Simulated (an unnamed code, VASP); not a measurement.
Sr2Cd2SiGeS8: VASP beside the unnamed code

```
CELL_PARAMETERS angstrom
10.28210 0.00000 0.00000
0.00000 5.07755 3.18495
0.00000 -5.07755 3.18495
ATOMIC_POSITIONS crystal
Sr 0.99807 0.00228 0.00040
Sr 0.50193 0.00228 0.00040
Cd 0.75000 0.27635 0.61028
Cd 0.25000 0.60977 0.27213
Si 0.75000 0.70890 0.27278
Ge 0.25000 0.26983 0.70164
S 0.42392 0.47050 0.92363
S 0.58203 0.91586 0.46540
S 0.07608 0.47050 0.92363
S 0.91797 0.91586 0.46540
S 0.75000 0.71455 0.91493
S 0.25000 0.89897 0.71415
S 0.75000 0.32843 0.19535
S 0.25000 0.18025 0.30422
```

Alike in both runs: functional PBE; k mesh 3 × 5 × 5; occupations fermi-dirac, width 0.02 eV; no spin polarisation.

The unnamed code relaxed the structure, and its values are those at the end. VASP's run is a single point on that final structure, the one shown.

|  | VASP | unnamed code |
| --- | --- | --- |
| version | VASP 6.6.1 | unnamed code |
| potentials or method | VASP PAW PBE potentials, release 64 (Sr_sv, Cd, Si, Ge_d, S) | plane-wave PAW, scalar-relativistic |
| plane-wave cutoff (eV) | 520 | 420 |
| valence electrons in the cell | 110 | 126 |

```csv
,VASP,unnamed code,unnamed code less VASP
gap on the k mesh at the Fermi level (eV),2.66,2.65,-0.007
pressure (GPa),2.2,2.1,-0.06
rms of the force components (eV/Å),0.019,0.003,-0.0166
```

VASP's potentials hold 110 valence electrons a cell and the unnamed code's 126, so a difference there can come from the potentials and not from the codes. The unnamed code's warnings: stress scf threshold loose.

Cost of the runs:

|  | VASP | unnamed code |
| --- | --- | --- |
| wall time | not given | 5.4 min |
| run on | 4 cores (one MPI rank each) | 1 thread |
| processor | Intel Xeon 6975P-C (Granite Rapids) | Arm Neoverse V2 |
| launch command | `mpirun -np 4 vasp_std > vasp.out` | `dft run input.yaml --threads 1 --pin off --max-ram 3072MiB --backend cpu --events-out ev --progress --plain --runs-dir out` |

Each run was timed once on a shared host, so it is rough. The unnamed code's time covers its whole relaxation, of 5 steps. The unnamed code was a development build. These times show the scale of the cost.
